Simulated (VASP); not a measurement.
# BP (F-43m) in VASP: phonons with r2SCAN

Aim: the phonons of BP with r2SCAN.

All numbers are computed with VASP 6.6.1; they aren't measurements. Logs are shortened: lines on timing, memory, paths and dates and some standing lists are left out, and cuts for length are marked.

## 1. The cell of the first run

It takes space group F-43m (No. 216, cubic). The conventional cell has a = 4.537 Å, b = 4.537 Å, c = 4.537 Å, α = 90.00°, β = 90.00°, γ = 90.00°. Within 2.6 Å of B (site symmetry -43m) lie 4 P at 1.96 Å. Within 2.6 Å of P (site symmetry -43m) lie 4 B at 1.96 Å.

## 2. Phonons, r2SCAN

File INCAR:

```
ALGO = Normal
EDIFF = 1E-8
ENCUT = 550
GGA_COMPAT = False
IBRION = 6
ISIF = 2
ISMEAR = 0
LASPH = True
LCHARG = False
LMIXTAU = True
LREAL = False
LWAVE = False
METAGGA = R2SCAN
NELM = 120
NFREE = 2
NSW = 1
POTIM = 0.015
PREC = Accurate
SIGMA = 0.01
```

File KPOINTS:

```
k-points
0
Gamma
  10 10 10
```

File POSCAR:

```
BP
1.0
    0.0000000000      2.2682668054      2.2682668054
    2.2682668054      0.0000000000      2.2682668054
    2.2682668054      2.2682668054      0.0000000000
B P
1 1
Direct
    0.0000000000      0.0000000000      0.0000000000
    0.2500000000      0.2500000000      0.2500000000
```

Potentials or basis: VASP PAW PBE potentials, release 64 (B, P).

Started as:

```console
cat potpaw_PBE.64/B/POTCAR potpaw_PBE.64/P/POTCAR > POTCAR
mpirun -np 1 vasp_std > vasp.out
```

OUTCAR:

```text
EDIFF = 1E-8
   ENCUT = 550
   IBRION = 6
   ISIF = 2
   ISMEAR = 0
   LASPH = True
   LREAL = False
   METAGGA = R2SCAN
   NELM = 120
   NFREE = 2
   NSW = 1
   POTIM = 0.015
   PREC = Accurate

 ion  position               nearest neighbor table
   1  0.000  0.000  0.000-   2 1.96   2 1.96   2 1.96   2 1.96
   2  0.250  0.250  0.250-   1 1.96   1 1.96   1 1.96   1 1.96

  LATTYP: Found a face centered cubic cell.
 ALAT       =     4.5365336108

  Lattice vectors:

 A1 = (   0.0000000000,   2.2682668054,   2.2682668054)
 A2 = (   2.2682668054,   0.0000000000,   2.2682668054)
 A3 = (   2.2682668054,   2.2682668054,   0.0000000000)

Analysis of symmetry for initial positions (statically):
=====================================================================
 Subroutine PRICEL returns:
 Original cell was already a primitive cell.

 Routine SETGRP: Setting up the symmetry group for a
 face centered cubic supercell.

 Subroutine GETGRP returns: Found 24 space group operations
 (whereof 24 operations were pure point group operations)
 out of a pool of 48 trial point group operations.

The static configuration has the point symmetry T_d .

Analysis of symmetry for dynamics (positions and initial velocities):
=====================================================================
 Subroutine PRICEL returns:
 Original cell was already a primitive cell.

 Routine SETGRP: Setting up the symmetry group for a
 face centered cubic supercell.

 Subroutine GETGRP returns: Found 24 space group operations
 (whereof 24 operations were pure point group operations)
 out of a pool of 48 trial point group operations.

The dynamic configuration has the point symmetry T_d .

 Subroutine INISYM returns: Found 24 space group operations
 (whereof 24 operations are pure point group operations),
 and found     1 'primitive' translations

----------------------------------------------------------------------------------------

                                     Primitive cell

  volume of cell :      23.3406

  direct lattice vectors                    reciprocal lattice vectors
     0.000000000  2.268266805  2.268266805    -0.220432622  0.220432622  0.220432622
     2.268266805  0.000000000  2.268266805     0.220432622 -0.220432622  0.220432622
     2.268266805  2.268266805  0.000000000     0.220432622  0.220432622 -0.220432622

  length of vectors
     3.207813679  3.207813679  3.207813679     0.381800501  0.381800501  0.381800501

  position of ions in fractional coordinates (direct lattice)
     0.000000000  0.000000000  0.000000000
     0.250000000  0.250000000  0.250000000

  ion indices of the primitive-cell ions
   primitive index   ion index
                 1           1
                 2           2

----------------------------------------------------------------------------------------

 KPOINTS: k-points

Automatic generation of k-mesh.
 Grid dimensions read from file:
 generate k-points for:   10   10   10

 Generating k-lattice:

  Cartesian coordinates                     Fractional coordinates (reciprocal lattice)
    -0.022043262  0.022043262  0.022043262     0.100000000  0.000000000  0.000000000
     0.022043262 -0.022043262  0.022043262     0.000000000  0.100000000  0.000000000
     0.022043262  0.022043262 -0.022043262     0.000000000  0.000000000  0.100000000

  Length of vectors
     0.038180050  0.038180050  0.038180050

  Shift w.r.t. Gamma in fractional coordinates (k-lattice)
     0.000000000  0.000000000  0.000000000

 Subroutine IBZKPT returns following result:
 ===========================================

 Found     47 irreducible k-points:

 Following reciprocal coordinates:
            Coordinates               Weight
  0.000000  0.000000  0.000000      1.000000
  0.100000  0.000000  0.000000      8.000000
  0.200000  0.000000  0.000000      8.000000
  0.300000  0.000000  0.000000      8.000000
  0.400000  0.000000  0.000000      8.000000
  0.500000  0.000000  0.000000      4.000000
[... 16 lines left out ...]
  0.300000  0.300000  0.000000      6.000000
  0.400000  0.300000  0.000000     24.000000
 [... further k-points ...]
   k-points           NKPTS =     47   k-points in BZ     NKDIM =     47   number of bands    NBANDS=      8
   number of dos      NEDOS =    301   number of ions     NIONS =      2
   total plane-waves  NPLWV =  21952
   dimension x,y,z NGX =    28 NGY =   28 NGZ =   28
   dimension x,y,z NGXF=    56 NGYF=   56 NGZF=   56
   ions per type =               1   1
   NGX,Y,Z   is equivalent  to a cutoff of  14.51, 14.51, 14.51 a.u.
   NGXF,Y,Z  is equivalent  to a cutoff of  29.02, 29.02, 29.02 a.u.
 SYSTEM =  unknown system
   PREC   = accura    normal or accurate (medium, high low for compatibility)
   ISTART =      0    job   : 0-new  1-cont  2-samecut
   ICHARG =      2    charge: 1-file 2-atom 10-const
   ISPIN  =      1    spin polarized calculation?
   LNONCOLLINEAR =      F non collinear calculations
   LSORBIT =      F    spin-orbit coupling
   LASPH  =      T    aspherical Exc in radial PAW
   ENCUT  =  550.0 eV  40.42 Ry    6.36 a.u.   6.13  6.13  6.13*2*pi/ulx,y,z
   NELM   =    120;   NELMIN=  2; NELMDL= -5     # of ELM steps
   EDIFF  = 0.1E-07   stopping-criterion for ELM
   LREAL  =      F    real-space projection
   EDIFFG = 0.1E-06   stopping-criterion for IOM
   NSW    =     61    number of steps for IOM
   IBRION =      6    ionic relax: 0-MD 1-quasi-New 2-CG
   NFREE  =      2    steps in history (QN), initial steepest desc. (CG)
   ISIF   =      2    stress and relaxation
   ISYM   =      2    0-nonsym 1-usesym 2-fastsym
   POTIM  = 0.0150    time-step for ionic-motion
   TEBEG  =    0.0;   TEEND  =   0.0 temperature during run
   PSTRESS=    0.0 pullay stress
   NELECT =       8.0000    total number of electrons
   NUPDOWN=      -1.0000    fix difference up-down
   EMIN   =  10.00;   EMAX   =-10.00  energy-range for DOS
   EFERMI =   0.00;   METHOD = LEGACY
   ISMEAR =     0;   SIGMA  =   0.01  broadening in eV -4-tet -1-fermi 0-gaus
   EFERMI_NEDOS =   21; number of points for ismear=-14 and -15
   IALGO  =     38    algorithm
   IMIX   =      4    mixing-type and parameters
     AMIX     =   0.40;   BMIX     =  1.00
     AMIX_MAG =   1.60;   BMIX_MAG =  1.00
  volume/ion in A,a.u.               =      11.67        78.76
  Fermi-wavevector in a.u.,A,eV,Ry     =   1.145691  2.165041 17.859102  1.312607
  Thomas-Fermi vector in A             =   2.282378
   LORBIT       =      0    0 simple, 1 ext, 2 COOP (PROOUT), +10 PAW based schemes
   METAGGA = R2SCAN    functional components
   LHFCALC =     F    Hartree Fock is set to
   AEXX    =    0.0000 exact exchange contribution
   IVDW    =     0    specifies the selected vdW correction
   LEPSILON=     F    determine dielectric tensor
   LRPA    =     F    only Hartree local field effects (RPA)
 finite differences with symmetry
 non-spin polarized calculation
 Gauss-broadening in eV      SIGMA  =   0.01
  energy-cutoff  :      550.00
  volume of cell :       23.34
 maximum number of plane-waves:       701
 NGX is ok and might be reduce to    28

--------------------------------------- Ionic step        1  -------------------------------------------

 number of electron       8.0000000 magnetization

 Free energy of the ion-electron system (eV)
  ---------------------------------------------------
  ext. energy  EPLUGINS =         0.00000000
  ---------------------------------------------------
  free energy    TOTEN  =       -17.31235582 eV

  energy without entropy =      -17.31235582  energy(sigma->0) =      -17.31235582

------------------------ aborting loop because EDIFF is reached ----------------------------------------

  FORCE on cell =-STRESS in cart. coord.  units (eV):
  Direction    XX          YY          ZZ          XY          YZ          ZX
  --------------------------------------------------------------------------------------
  -------------------------------------------------------------------------------------
  Total       -0.0745260     -0.0745260     -0.0745260     -0.0000000     -0.0000000      0.0000000
  in kB       -5.1157109     -5.1157109     -5.1157109     -0.0000000     -0.0000000      0.0000000
  external PRESSURE =      -5.1157109 kB  Pullay stress =       0.0000000 kB
[... 129 lines left out ...]
  energy  without entropy=      -17.3101392215  energy(sigma->0) =      -17.31013922

--------------------------------------- Ionic step        5  -------------------------------------------

 number of electron       8.0000000 magnetization

 Free energy of the ion-electron system (eV)
  ---------------------------------------------------
  ext. energy  EPLUGINS =         0.00000000
  ---------------------------------------------------
  free energy    TOTEN  =       -17.31013923 eV

  energy without entropy =      -17.31013923  energy(sigma->0) =      -17.31013923

 E-fermi :   7.6398     XC(G=0): -11.5052

 val. band max:        7.5237672948   @ k =   0.0000   0.0000   0.0000
 cond. band min:       8.8438404057   @ k =   0.0000   0.4000   0.4000
 fundamental gap:      1.3200731109
 Fermi energy:         7.6397911815

 k-point     1 :       0.0000    0.0000    0.0000
  band No.  band energies     occupation
      1      -8.8680      2.00000
      2       7.2764      2.00000
      3       7.4012      2.00000
      4       7.5238      2.00000
      5      10.9604      0.00000
      6      11.0408      0.00000
      7      11.1243      0.00000
      8      15.4255      0.00000
[... 243 lines left out ...]
 k-point    24 :       0.4000    0.3000    0.0000
  band No.  band energies     occupation
      1      -5.7674      2.00000
      2       0.8466      2.00000
      3       3.1729      2.00000
      4       3.6843      2.00000
      5       9.4347      0.00000
      6      11.3497      0.00000
      7      17.5619      0.00000
      8      17.5961      0.00000

 [... further k-points ...]
[... 5 lines left out ...]
  --------------------------------------------------------------------------------------
  -------------------------------------------------------------------------------------
  Total       -0.0739286     -0.0701368     -0.0701368      0.0000000      0.1020879      0.0000000
  in kB       -5.0747051     -4.8144241     -4.8144241      0.0000000      7.0076533      0.0000000
  external PRESSURE =      -4.9011845 kB  Pullay stress =       0.0000000 kB
[... 17 lines left out ...]
  FREE ENERGIE OF THE ION-ELECTRON SYSTEM (eV)
  ---------------------------------------------------
  free  energy   TOTEN  =       -17.3101392346 eV

  energy  without entropy=      -17.3101392346  energy(sigma->0) =      -17.31013923

 INTERNAL STRAIN TENSORS FROM DISPLACED ATOMS
 ============================================

 INTERNAL STRAIN TENSOR FOR ION    1 for displacements in x,y,z  (eV/Angst):
          X           Y           Z          XY          YZ          ZX
  --------------------------------------------------------------------------------
  x    -0.00000     0.00000     0.00000     0.00000     6.79923     0.00000
  y    -0.00000    -0.00000    -0.00000     0.00000     0.00000     6.79923
  z     0.00000     0.00000    -0.00000     6.79923     0.00000     0.00000

 INTERNAL STRAIN TENSOR FOR ION    2 for displacements in x,y,z  (eV/Angst):
          X           Y           Z          XY          YZ          ZX
  --------------------------------------------------------------------------------
  x     0.00000     0.00000     0.00000     0.00000    -6.81010     0.00000
  y     0.00000     0.00000     0.00000     0.00000     0.00000    -6.81010
  z     0.00000     0.00000     0.00000    -6.81010     0.00000     0.00000

 Eigenvectors and eigenvalues of the dynamical matrix
 ----------------------------------------------------

   1 f  =   24.512829 THz   154.018649 2PiTHz  817.659974 cm-1   101.376871 meV
             X         Y         Z           dx          dy          dz
      0.000000  0.000000  0.000000     0.647695   -0.567273    0.000000
      1.134133  1.134133  1.134133    -0.382617    0.335108    0.000000

   2 f  =   24.512829 THz   154.018649 2PiTHz  817.659974 cm-1   101.376871 meV
             X         Y         Z           dx          dy          dz
      0.000000  0.000000  0.000000     0.000000    0.000000   -0.860992
      1.134133  1.134133  1.134133     0.000000    0.000000    0.508619
[... 11 lines left out ...]
   5 f/i=    0.001014 THz     0.006372 2PiTHz    0.033830 cm-1     0.004194 meV
             X         Y         Z           dx          dy          dz
      0.000000  0.000000  0.000000     0.492409   -0.127383    0.000000
      1.134133  1.134133  1.134133     0.833552   -0.215634    0.000000

   6 f/i=    0.001014 THz     0.006372 2PiTHz    0.033830 cm-1     0.004194 meV
             X         Y         Z           dx          dy          dz
      0.000000  0.000000  0.000000     0.119588    0.462278    0.175189
      1.134133  1.134133  1.134133     0.202439    0.782545    0.296560

 ELASTIC MODULI CONTR FROM IONIC RELAXATION (kBar)
 Direction    XX          YY          ZZ          XY          YZ          ZX
 --------------------------------------------------------------------------------
 XX          -0.0000     -0.0000      0.0000     -0.0000      0.0000      0.0000
 YY          -0.0000     -0.0000     -0.0000     -0.0000     -0.0000      0.0000
 ZZ           0.0000     -0.0000     -0.0000      0.0000     -0.0000      0.0000
 XY          -0.0000     -0.0000      0.0000   -161.3256      0.0000      0.0000
 YZ           0.0000     -0.0000     -0.0000      0.0000   -161.3256      0.0000
 ZX           0.0000      0.0000      0.0000      0.0000      0.0000   -161.3256
 --------------------------------------------------------------------------------
```

Wall time 17 min (1 thread of Intel Xeon 8259CL, shared host); peak memory 0.21 GiB.

What came out:

```
Highest phonon frequency at Γ, LO-TO splitting left out : 818 cm⁻¹
```

Phonon frequencies in cm⁻¹ (negative: imaginary):
```csv
q point,frequencies
"(0.000, 0.000, 0.000)",0 0 0 818 818 818
```

Caveat: the PAW data sets were made with another functional, which shifts forces and pressure a little.
